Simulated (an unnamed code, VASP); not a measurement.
# C in VASP and in the unnamed code

The input INCAR:

```
SYSTEM = C
ALGO     = Normal         ! electronic algorithm
EDIFF    = 1E-6           ! SCF threshold, eV
ENCUT    = 1300           ! plane-wave cutoff, eV
GGA_COMPAT= .False.      
ISIF     = 2              ! what is computed and relaxed
ISMEAR   = 0              ! smearing method
LASPH    = .True.         ! aspherical terms in the spheres
LCHARG   = .False.        ! write CHGCAR
LREAL    = .False.        ! projectors in reciprocal space
LWAVE    = .False.        ! write WAVECAR
NBANDS   = 26             ! bands
NELM     = 120            ! most SCF steps
PREC     = Accurate       ! precision mode
SIGMA    = 0.05           ! smearing width, eV
```

KPOINTS

```
k-points
0
Gamma
  6 6 10
  0 0 0
```

POSCAR

```
C
1.0
    2.0244000334     -4.3337146136      0.0000000000
    2.0244000334      4.3337146136      0.0000000000
    0.0000000000      0.0000000000      2.4856616114
C
8
Direct
    0.6482879639      0.9815881366      0.0000000000
    0.3517120361      0.0184118634      0.0000000000
    0.0184118634      0.3517120361      0.0000000000
    0.9815881366      0.6482879639      0.0000000000
    0.4045540954      0.2260768148      0.5000000000
    0.5954459046      0.7739231852      0.5000000000
    0.7739231852      0.5954459046      0.5000000000
    0.2260768148      0.4045540954      0.5000000000
```

Input for the unnamed code:

```yaml
crystal:
  lattice:
    - [2.0244000334, -4.3337146136, 0.0]
    - [2.0244000334, 4.3337146136, 0.0]
    - [0.0, 0.0, 2.4856616114]
  atoms:
    - { symbol: C, position: [0.6482879639, 0.9815881366, 0.0] }
    - { symbol: C, position: [0.3517120361, 0.0184118634, 0.0] }
    - { symbol: C, position: [0.0184118634, 0.3517120361, 0.0] }
    - { symbol: C, position: [0.9815881366, 0.6482879639, 0.0] }
    - { symbol: C, position: [0.4045540954, 0.2260768148, 0.5] }
    - { symbol: C, position: [0.5954459046, 0.7739231852, 0.5] }
    - { symbol: C, position: [0.7739231852, 0.5954459046, 0.5] }
    - { symbol: C, position: [0.2260768148, 0.4045540954, 0.5] }
basis:
  ecutwfc: 420
kpoints:
  mp_grid: { grid: [6, 6, 10] }
hamiltonian:
  xc: lda
scf:
  occupations: { method: gaussian, width: 0.05 }
output:
  forces: true
  stress: true
  eigenvalues: true
  write_density: true
  write_potential: true
  elf: true
  volumetric_format: npy
```

Change from the starting cell: strain -0.0375 x Voigt [1, 0, 0, 0, 0, 0], atoms carried along.

Alike in both runs: task single point; functional LDA; k mesh 6 × 6 × 10; occupations gaussian, width 0.05 eV; no spin polarisation.

|  | VASP | unnamed code |
| --- | --- | --- |
| version | VASP 6.6.1 | unnamed code |
| potentials or method | VASP PAW LDA potentials, release 64 (C_h) | scalar-relativistic, plane waves, PAW |
| plane-wave cutoff (eV) | 1300 | 420 |
| valence electrons in the cell | 32 | 32 |

|  | VASP | unnamed code | unnamed code less VASP |
| --- | --- | --- | --- |
| gap on the k mesh at the Fermi level (eV) | 2.77 | 2.79 | +0.015 |
| least direct gap on the mesh (eV) | 4.51 | 4.52 | +0.016 |
| pressure (GPa) | 20.0 | 19.1 | -0.99 |
| traceless stress, the component that is largest in VASP (GPa) | 34.12 | 34.06 | -0.054 |
| rms of the force components (eV/Å) | 0.294 | 0.287 | -0.0074 |

LDA's correlation is that of Perdew and Zunger in VASP and of Perdew and Wang (1992) in the unnamed code. Atom by atom the forces differ by 0.008 eV/Å (rms over components).

Time and hardware:

|  | VASP | unnamed code |
| --- | --- | --- |
| wall time | not given | 9.2 s |
| run on | 1 core | 2 threads |
| processor | Intel Xeon Platinum 8375C (Ice Lake) | Intel Xeon at 2.5 GHz (Skylake/Cascade Lake) |
| launch command | `mpirun -np 1 vasp_std > vasp.out` | `dft run input.yaml --threads 2 --pin off --max-ram 5120MiB --backend cpu --events-out ev --progress --plain --runs-dir out` |

Each time is that of a single run on a shared host, so it is rough. A run may also have computed things that aren't shown. The unnamed code was a development build. These times show the scale of the cost.
